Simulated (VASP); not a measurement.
# CoNiO2 (P4/mmm) in VASP: notebook, part 2 of 2

VASP 6.6.1. The steps go on from the part before.

### 3 Single point, PBEsol, collinear spin, ferromagnetic start

This run uses another cell than the first one, of 8.04 Å³/atom.

INCAR reads:

```
SYSTEM = CoNiO2
ALGO     = Normal         ! electronic algorithm
EDIFF    = 1E-6           ! SCF threshold, eV
ENCUT    = 520            ! plane-wave cutoff, eV
GGA      = PS             ! functional
ISIF     = 2              ! what is computed and relaxed
ISMEAR   = -1             ! smearing method
ISPIN    = 2              ! spin polarisation
LASPH    = .True.         ! aspherical terms in the spheres
LCHARG   = .False.        ! write CHGCAR
LMAXMIX  = 4              ! l up to which the mixer works
LORBIT   = 11             ! projections on sites
LREAL    = .False.        ! projectors in reciprocal space
LWAVE    = .False.        ! write WAVECAR
MAGMOM   = 1 2 0 0        ! initial moments
NBANDS   = 28             ! bands
NELM     = 150            ! most SCF steps
PREC     = Accurate       ! precision mode
SIGMA    = 0.05           ! smearing width, eV
```

KPOINTS reads:

```
k-points
0
Gamma
  9 9 6
  0 0 0
```

POSCAR reads:

```
CoNiO2
1.0
    2.8302147520      0.0000000000      0.0000000000
    0.0000000000      2.8302147520      0.0000000000
    0.0000000000      0.0000000000      4.0145426368
Ni Co O
1 1 2
Direct
    0.0000000000      0.0000000000      0.0000000000
    0.5000000000      0.5000000000      0.5000000000
    0.0000000000      0.0000000000      0.5000000000
    0.5000000000      0.5000000000      0.0000000000
```

Potentials or basis: VASP PAW PBE potentials, release 64 (Ni, Co, O).

On the command line:

```sh
cat potpaw_PBE.64/Ni/POTCAR potpaw_PBE.64/Co/POTCAR potpaw_PBE.64/O/POTCAR > POTCAR
mpirun -np 1 vasp_std > vasp.out
```

OUTCAR:

```text
SYSTEM = CoNiO2
   EDIFF = 1E-6
   ENCUT = 520
   GGA = PS
   ISIF = 2
   ISMEAR = -1
   ISPIN = 2
   LASPH = .True.
   LORBIT = 11
   LREAL = .False.
   NELM = 150
   PREC = Accurate

 ion  position               nearest neighbor table
   1  0.000  0.000  0.000-   4 2.00   4 2.00   4 2.00   4 2.00   3 2.01   3 2.01   2 2.83   2 2.83
                             2 2.83   2 2.83   2 2.83   2 2.83   2 2.83   2 2.83
   2  0.500  0.500  0.500-   3 2.00   3 2.00   3 2.00   3 2.00   4 2.01   4 2.01   1 2.83   1 2.83
                             1 2.83   1 2.83   1 2.83   1 2.83   1 2.83   1 2.83
   3  0.000  0.000  0.500-   2 2.00   2 2.00   2 2.00   2 2.00   1 2.01   1 2.01
[... 1678 lines left out ...]
     0.000000000  0.000000000  4.014542637     0.000000000  0.000000000  0.249094378

 POSITION                                       TOTAL-FORCE (eV/Angst)
 -----------------------------------------------------------------------------------
      0.00000      0.00000      0.00000         0.000000      0.000000      0.000000
      1.41511      1.41511      2.00727         0.000000      0.000000      0.000000
      0.00000      0.00000      2.00727         0.000000      0.000000      0.000000
      1.41511      1.41511      0.00000         0.000000      0.000000      0.000000
 -----------------------------------------------------------------------------------
    total drift:                                0.000000     -0.000000     -0.000000

  FREE ENERGIE OF THE ION-ELECTRON SYSTEM (eV)
  ---------------------------------------------------
  free  energy   TOTEN  =       -26.2265469682 eV

  energy  without entropy=      -26.1909092624  energy(sigma->0) =      -26.20872812

 total charge

# of ion       s       p       d       tot
------------------------------------------
    1        0.377   0.509   8.450   9.337
    2        0.352   0.490   7.374   8.215
    3        1.559   3.448   0.000   5.007
    4        1.561   3.436   0.000   4.997
--------------------------------------------------
tot          3.850   7.882  15.824  27.556

 magnetization (x)

# of ion       s       p       d       tot
------------------------------------------
    1        0.009   0.009   0.559   0.577
    2        0.019   0.017   1.650   1.686
    3        0.026   0.094   0.000   0.119
    4        0.022   0.073   0.000   0.094
--------------------------------------------------
tot          0.075   0.192   2.210   2.476
```

OSZICAR:

```text
N       E                     dE             d eps       ncg     rms          rms(c)
DAV:   1     0.242816904260E+03    0.24282E+03   -0.14343E+04  7108   0.147E+03
DAV:   2    -0.797121071192E+01   -0.25079E+03   -0.22524E+03  6916   0.331E+02
DAV:   3    -0.299142868050E+02   -0.21943E+02   -0.20591E+02  7404   0.107E+02
DAV:   4    -0.303432211926E+02   -0.42893E+00   -0.42729E+00  7212   0.150E+01
DAV:   5    -0.303550845155E+02   -0.11863E-01   -0.11861E-01  8536   0.242E+00    0.244E+01
DAV:   6    -0.330977246652E+02   -0.27426E+01   -0.59782E+01  8380   0.930E+01    0.419E+01
DAV:   7    -0.296474572433E+02    0.34503E+01   -0.46980E+01  8304   0.100E+02    0.310E+01
DAV:   8    -0.261992545723E+02    0.34482E+01   -0.10855E+01  8288   0.552E+01    0.807E+00
DAV:   9    -0.262014484767E+02   -0.21939E-02   -0.14377E+00  9416   0.148E+01    0.547E+00
DAV:  10    -0.262443430064E+02   -0.42895E-01   -0.18711E-01  9028   0.447E+00    0.274E+00
DAV:  11    -0.262244502456E+02    0.19893E-01   -0.89838E-02  9728   0.407E+00    0.784E-01
DAV:  12    -0.262269472763E+02   -0.24970E-02   -0.13070E-02  9700   0.111E+00    0.360E-01
DAV:  13    -0.262268373842E+02    0.10989E-03   -0.54972E-04  8772   0.313E-01    0.272E-01
DAV:  14    -0.262264366579E+02    0.40073E-03   -0.84001E-04  9032   0.308E-01    0.144E-01
DAV:  15    -0.262265608910E+02   -0.12423E-03   -0.12833E-04  9404   0.167E-01    0.840E-02
DAV:  16    -0.262265472317E+02    0.13659E-04   -0.10147E-04  9900   0.114E-01    0.478E-02
DAV:  17    -0.262265459934E+02    0.12383E-05   -0.21812E-05  8364   0.824E-02    0.213E-02
DAV:  18    -0.262265469682E+02   -0.97488E-06   -0.57792E-06  5720   0.349E-02
   1 F= -.26226547E+02 E0= -.26208728E+02  d E =-.356377E-01  mag=     2.5216
```

stdout:

```text
POSCAR found type information on POSCAR NiCoO
 POSCAR found :  3 types and       4 ions
 scaLAPACK will be used
 -----------------------------------------------------------------------------
|                                                                             |
|                                                                             |
|     You enforced a specific xc type in the INCAR file but a different       |
|     I HOPE YOU KNOW WHAT YOU ARE DOING!                                     |
|                                                                             |
 -----------------------------------------------------------------------------

 LDA part: xc-table for (Slater+PW92), standard interpolation
 POSCAR, INCAR and KPOINTS ok, starting setup
 FFT: planning ... GRIDC
 FFT: planning ... GRID_SOFT
 FFT: planning ... GRID
 WAVECAR not read
 entering main loop
```

Run time: 97 s. Hardware: 1 thread of Intel Xeon 8481C, shared host; peak memory 0.22 GiB.

What came out:

- Free energy: -26.2265 eV
- Pressure: 20.1 GPa
- Net moment: 2.52 μB per cell
- Site moments: Ni +0.58; Co +1.69; O +0.12, +0.09 μB
- Valence electrons inside the program's atomic spheres: Ni 9.34; Co 8.21; O 5.01, 5.00

Levels at points of the mesh, in eV from the Fermi level:
Spin up:
| k point | band 13 | band 14 | band 15 | band 16 | band 17 | band 18 | band 19 | band 20 | band 21 | band 22 |
| --- | --- | --- | --- | --- | --- | --- | --- | --- | --- | --- |
| (0.00, 0.00, 0.00) | -2.60 | -2.59 | -2.10 | -1.19 | -1.14 | -1.14 | 2.16 | 7.14 | 11.04 | 12.73 |
| (0.00, 0.00, 0.50) | -1.27 | -1.27 | -1.23 | -1.23 | -0.78 | -0.73 | 6.02 | 6.23 | 13.81 | 13.96 |
Spin down:
```csv
k point,band 11,band 12,band 13,band 14,band 15,band 16,band 17,band 18
"(0.00, 0.00, 0.00)",-1.94,-1.84,-1.34,-1.21,-0.20,-0.20,-0.19,0.63
"(0.00, 0.00, 0.50)",-1.27,-0.89,-0.89,-0.27,-0.09,-0.09,0.06,1.13
```

Caveat: the cell stands under pressure; the PAW data sets were made with another functional, which shifts forces and pressure a little; semilocal functionals often make such compounds metallic where correlation or magnetic order opens a gap, which also shifts bond lengths. With open d or f shells a metallic result of PBEsol can be an artefact of self-interaction; +U or a hybrid may open a gap.
